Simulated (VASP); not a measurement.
Write the native input for VASP 6.6.1 that does the following.

```
Task                   : single point
Functional             : PBEsol
Potentials or basis    : VASP PAW PBE potentials, release 64 (P)
Cutoff                 : 500 eV
k mesh                 : 6 × 6 × 2
Occupations            : gaussian, width 0.1 eV
Spin                   : no spin polarisation
Dipole correction      : no
Further INCAR settings : ALGO = Normal; EDIFF = 1e-06; NBANDS = 18
```

The structure of P lies in POSCAR:

```
P
1.0
    2.6692186781      0.0000000000      0.0000000000
   -1.3346093390      2.3116111835      0.0000000000
    0.0000000000      0.0000000000      9.1338717141
P
4
Direct
    0.0000000000      0.0000000000      0.0000000000
    0.0000000000      0.0000000000      0.5000000000
    0.3333333333      0.6666666667      0.7500000000
    0.6666666667      0.3333333333      0.2500000000
```

This isn't the form of P at room conditions, which is orthorhombic.

The input as run:

INCAR

```
PREC = Accurate
ENCUT = 500
EDIFF = 1E-6
ISMEAR = 0
SIGMA = 0.1
LREAL = F
LASPH = T
NELM = 120
ALGO = Normal
ISIF = 2
LWAVE = F
LCHARG = T
GGA = PS
LELF = T
LVHAR = T
NBANDS = 18
GGA_COMPAT = F
```

KPOINTS

```
regular mesh
0
Gamma
  6 6 2
```

Potentials or basis: VASP PAW PBE potentials, release 64 (P).

Launch:

```bash
$ cat potpaw_PBE.64/P/POTCAR > POTCAR
$ mpirun -np 1 vasp_std > vasp.out
```

Results of the run:

```
Pressure               : 0.1 GPa
Band gap on the k mesh : zero (bands 10 and 11 overlap by 10.19 eV)
```

Caveat: the k points lie up to 0.45 Å⁻¹ apart, too coarse for converged energies and pressures of a metal; the PAW data sets were made with another functional, which shifts forces and pressure a little.

It took 11 s on 1 thread of Intel(R) Xeon(R) Processor (Emerald Rapids), on a shared host, peak memory 0.16 GiB.
